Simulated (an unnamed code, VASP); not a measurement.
# One calculation of YHg, two programs

```
Hg Y
1.0
     3.68100    0.00000    0.00000
     0.00000    3.68100    0.00000
     0.00000    0.00000    3.68100
Hg Y
1 1
Direct
  0.00000 0.00000 0.00000
  0.50000 0.50000 0.50000
```

Alike in both runs: task single point; functional r2SCAN; k mesh 9 × 9 × 9; no spin polarisation.

|  | VASP | unnamed code |
| --- | --- | --- |
| version | VASP 6.6.1 | unnamed code |
| potentials or method | VASP PAW PBE potentials, release 64 (Hg, Y_sv) | PAW plane waves |
| plane-wave cutoff (eV) | 550 | 500 |
| occupations | fermi-dirac, width 0.1 eV | fermi-dirac |
| valence electrons in the cell | 23 | 31 |

|  | VASP | unnamed code | unnamed code less VASP |
| --- | --- | --- | --- |
| pressure (GPa) | 1.5 | 1.5 | -0.05 |

VASP's potentials were made for PBE, not for r2SCAN. VASP's potentials hold 23 valence electrons a cell and the unnamed code's 31, so a difference there can come from the potentials and not from the codes.

Neither program's run includes spin-orbit coupling.
